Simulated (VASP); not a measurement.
Write the native input for VASP 6.6.1 that does the following.

* Task: single point
* Functional: revPBE
* Potentials or basis: VASP PAW PBE potentials, release 64 (As)
* Cutoff: 520 eV
* k mesh: 23 × 23 × 14
* Occupations: fermi-dirac, width 0.1 eV
* Spin: no spin polarisation
* Dipole correction: no
* Further INCAR settings: ALGO = Normal; EDIFF = 1e-06; NBANDS = 12

The structure of As lies in POSCAR:

```
As
1.0
   -5.4670957996      5.0848396268      1.4092619396
    5.0848396268     -5.4670957996      1.4092619396
    2.8815717049      2.8815717049     -2.1093648202
As
2
Direct
    0.0677691546      0.9322308454      1.0000000000
    0.6822308454      0.3177691546      0.5000000000
```

The input as run:

INCAR

```
SYSTEM = As
  ALGO = Normal
  EDIFF = 1E-6
  ENCUT = 520
  GGA = RE
  ISIF = 2
  ISMEAR = -1
  KPAR = 4
  LASPH = .TRUE.
  LCHARG = .FALSE.
  LREAL = .FALSE.
  LWAVE = .FALSE.
  NBANDS = 12
  NELM = 60
  PREC = Accurate
  SIGMA = 0.1
```

KPOINTS

```
k-points
0
G
  23 23 14
  0 0 0
```

Potentials or basis: VASP PAW PBE potentials, release 64 (As).

The run is started by

```sh
$ cat potpaw_PBE.64/As/POTCAR > POTCAR
$ mpirun -np 4 vasp_std > vasp.out
```

It gave:

```yaml
Pressure: 0.1 GPa
Largest_force: 0.035 eV/Å
Band_gap_on_the_k_mesh: zero (bands 5 and 6 overlap by 4.30 eV)
```

Caveat: the PAW data sets were made with another functional, which shifts forces and pressure a little.

It took 18 min on 4 MPI ranks on Oxide Virtual Turin-like Processor, with other jobs on the host, peak memory 1.6 GiB a rank.
